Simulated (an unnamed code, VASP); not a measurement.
**One calculation of TiTe, two programs**

```xyz
4
Lattice="3.7957 0.0000 0.0000 -1.8979 3.2872 0.0000 0.0000 0.0000 7.2831" Properties=species:S:1:pos:R:3 pbc="T T T"
Ti    0.0000    0.0000    0.0000
Ti    0.0000    0.0000    3.6415
Te    0.0000    2.1915    1.8208
Te    1.8979    1.0957    5.4623
```

Alike in both runs: functional r2SCAN; k mesh 10 × 10 × 5; occupations fermi-dirac, width 0.1 eV; no spin polarisation.

The unnamed code relaxed the structure, and its values are those at the end. VASP's run is a single point on that final structure, the one shown.

```csv
,VASP,unnamed code
version,VASP 6.6.1,unnamed code
potentials or method,"VASP PAW PBE potentials, release 64 (Ti_sv, Te), cutoff 520 eV",PAW plane waves
valence electrons in the cell,36,56
```

```csv
,VASP,unnamed code,unnamed code less VASP
pressure (GPa),-4.6,-4.7,-0.15
```

VASP's potentials were made for PBE, not for r2SCAN. The functional is the same, so the differences come from potentials, cutoffs and numerics. VASP's potentials hold 36 valence electrons a cell and the unnamed code's 56, so a difference there can come from the potentials and not from the codes. The unnamed code's warnings: stress scf threshold loose.

Spin-orbit coupling is off throughout.

Run times:

|  | unnamed code | VASP |
| --- | --- | --- |
| wall time | 20 s | not given |
| run on | 2 threads | 1 core |
| processor | Intel Xeon Platinum 8375C (Ice Lake) | Intel Xeon Platinum 8259CL (Skylake/Cascade Lake) |
| launch command | `dft run input.yaml --threads 2 --pin off --max-ram 5632MiB --backend cpu --events-out ev --progress --plain --runs-dir out` | `mpirun -np 1 vasp_std > vasp.out` |

Each run was timed once on a host shared with other jobs, which can slow it. The unnamed code's time covers its whole relaxation. The unnamed code was a development build. These times show the scale of the cost.
